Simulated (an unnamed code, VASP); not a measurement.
# Two plane-wave programs on Al2O3

Contents of INCAR:

```
SYSTEM = Al2O3
PREC = Accurate
ENCUT = 1340
EDIFF = 1E-7
ISMEAR = 0
SIGMA = 0.1
LREAL = .False.
LASPH = .True.
NELM = 120
ALGO = Normal
ISIF = 3
LWAVE = .False.
LCHARG = .False.
GGA = PE
IBRION = 2
NSW = 90
EDIFFG = -0.04
GGA_COMPAT = .False.
NELMIN = 4
```

KPOINTS

```
Automatic mesh
0
Gamma
  6 6 4
  0 0 0
```

Contents of POSCAR:

```
Al2O3
1.0
    4.3024199700      0.0000000000      0.0000000000
   -2.1512099900      3.7260049900      0.0000000000
    0.0000000000      0.0000000000      4.3080588400
Al O
2 3
Direct
    0.0000000000      0.0000000000      0.5000000000
    0.0000000000      0.0000000000      0.0000000000
    0.5000000000      0.0000000000      0.5000000000
    0.0000000000      0.5000000000      0.5000000000
    0.5000000000      0.5000000000      0.5000000000
```

Input for the unnamed code:

```yaml
crystal:
  lattice:
    - [4.30241997, 0.0, 0.0]
    - [-2.15120999, 3.72600499, 0.0]
    - [0.0, 0.0, 4.30805884]
  atoms:
    - { symbol: Al, position: [0.0, 0.0, 0.5] }
    - { symbol: Al, position: [0.0, 0.0, 0.0] }
    - { symbol: O, position: [0.5, 0.0, 0.5] }
    - { symbol: O, position: [0.0, 0.5, 0.5] }
    - { symbol: O, position: [0.5, 0.5, 0.5] }
basis:
  ecutwfc: 420
kpoints:
  mp_grid: { grid: [6, 6, 4] }
hamiltonian:
  xc: pbe
scf:
  occupations: { method: gaussian, width: 0.1 }
  lower_state_search: "off"
output:
  forces: true
  stress: true
  eigenvalues: true
relax:
  adjacent_minimum: "off"
  f_tol: 0.04
  max_steps: 70
  cell: { stress_tol: 0.4 }
```

Alike in both runs: task relaxation of cell and atoms; functional PBE; k mesh 6 × 6 × 4; occupations gaussian, width 0.1 eV; no spin polarisation.

```csv
,VASP,unnamed code
version,VASP 6.6.1,unnamed code
potentials or method,"VASP PAW PBE potentials, release 64 (Al, O_h)","scalar-relativistic, plane waves, PAW"
plane-wave cutoff (eV),1340,420
valence electrons in the cell,24,24
```

The unnamed code gave:

- gap on the k mesh at the Fermi level, each at its own relaxed structure (eV): none
- relaxed volume (Å³/atom): 15.81
- relaxed length of the cell vector where the two differ most in proportion (Å): 5.500

What did VASP give for the same quantities?

gap on the k mesh at the Fermi level, each at its own relaxed structure (eV): none; relaxed volume (Å³/atom): 15.75; relaxed length of the cell vector where the two differ most in proportion (Å): 5.487.

A gap of «none» marks a metal or a gap that the smearing closes.

The k mesh is coarse, so the values compare programs but aren't converged.

Run times:

- unnamed code: 53 s of wall time on 1 thread of an Intel Xeon at 2.5 GHz (Skylake/Cascade Lake), started by `dft run input.yaml --threads 1 --pin off --max-ram 2560MiB --backend cpu --events-out ev --progress --plain --runs-dir out`.

Each run was timed once on a host shared with other jobs, which can slow it. The unnamed code's time covers its whole relaxation, of 14 steps. The unnamed code was a development build. These times show the scale of the cost.
